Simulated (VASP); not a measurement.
Write the native input for VASP 6.6.1 that does the following.

| Property | Result |
| --- | --- |
| Task | single point |
| Functional | PBE |
| Potentials or basis | VASP PAW PBE potentials, release 64 (B, N) |
| Cutoff | 600 eV |
| k mesh | 12 × 12 × 6 |
| Occupations | gaussian, width 0.1 eV |
| Spin | no spin polarisation |
| Dipole correction | no |
| Further INCAR settings | ALGO = Normal; EDIFF = 1e-06; NBANDS = 20 |

The structure of B2N lies in POSCAR:

```
B2N
1.0
    2.5822729223      0.0000000000      0.0000000000
   -1.2911364612      2.2363139502      0.0000000000
    0.0000000000      0.0000000000      6.8525844785
B N
4 2
Direct
    0.0000000000      0.0000000000      0.8726653327
    0.0000000000      0.0000000000      0.1273346673
    0.3333333333      0.6666666667      0.5724352961
    0.6666666667      0.3333333333      0.4275647039
    0.3333333333      0.6666666667      0.7869740319
    0.6666666667      0.3333333333      0.2130259681
```

The input as run:

INCAR

```
PREC = Accurate
ENCUT = 600
EDIFF = 1E-6
ISMEAR = 0
SIGMA = 0.1
LREAL = F
LASPH = T
NELM = 120
ALGO = Normal
ISIF = 2
LWAVE = F
LCHARG = F
GGA = PE
NBANDS = 20
GGA_COMPAT = F
```

KPOINTS

```
Automatic mesh
0
Gamma
  12 12 6
```

Potentials or basis: VASP PAW PBE potentials, release 64 (B, N).

Run with:

```bash
$ cat potpaw_PBE.64/B/POTCAR potpaw_PBE.64/N/POTCAR > POTCAR
$ mpirun -np 1 vasp_std > vasp.out
```

It gave:

- Pressure: -0.1 GPa
- Largest force: 0.021 eV/Å
- Band gap on the k mesh: zero (bands 11 and 12 overlap by 7.09 eV)

Wall time 77 s on 1 thread of Intel Xeon 8481C, on a shared host, peak memory 0.22 GiB.
